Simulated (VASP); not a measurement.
A run of VASP 6.6.1 is set up as follows.

Contents of INCAR:

```
SYSTEM = Ti4RuC
  PREC = Accurate
  ENCUT = 600
  EDIFF = 1E-6
  ISMEAR = 0
  SIGMA = 0.2
  LREAL = .False.
  LASPH = .True.
  NELM = 120
  ALGO = Normal
  ISIF = 2
  LWAVE = .False.
  LCHARG = .True.
  GGA = PE
  LELF = .True.
  LVHAR = .True.
  NBANDS = 42
  GGA_COMPAT = .False.
```

The input KPOINTS:

```
regular mesh
0
Gamma
  5 5 2
  0 0 0
```

The input POSCAR:

```
Ti4RuC
1.0
    3.0283110249      0.0000000000      0.0000000000
    0.0000000000      3.0283110249      0.0000000000
    0.0000000000      0.0000000000      8.8433816433
Ti Ru C
4 1 1
Direct
    0.5000000000      0.5000000000      0.1731380457
    0.0000000000      0.0000000000      0.6283262744
    0.0000000000      0.0000000000      0.3716737256
    0.5000000000      0.5000000000      0.8268619543
    0.0000000000      0.0000000000      0.0000000000
    0.5000000000      0.5000000000      0.5000000000
```

Potentials or basis: VASP PAW PBE potentials, release 64 (Ti_sv, Ru_pv, C).

The run is started by

```sh
$ cat potpaw_PBE.64/Ti_sv/POTCAR potpaw_PBE.64/Ru_pv/POTCAR potpaw_PBE.64/C/POTCAR > POTCAR
$ mpirun -np 1 vasp_std > vasp.out
```

What does it give for the pressure?

-0.2 GPa.

Predict the band gap on the k mesh.

zero (bands 33 and 34 overlap by 0.52 eV).

Predict the largest force.

0.061 eV/Å.

Forces in eV/Å, atoms in the order of the input:
```
Ti   0.000  0.000  0.005
Ti   0.000  0.000  0.061
Ti   0.000  0.000 -0.061
Ti   0.000  0.000 -0.005
Ru   0.000  0.000  0.000
C    0.000  0.000  0.000
```

Caveat: the k points lie up to 0.41 Å⁻¹ apart, too coarse for converged energies and pressures of a metal.

Cost: a run of the PBE single point behind this (6 atoms in its input) took 56 s (wall time) on one MPI rank of Intel Xeon 8481C. The host was shared with other jobs, which can slow a run.
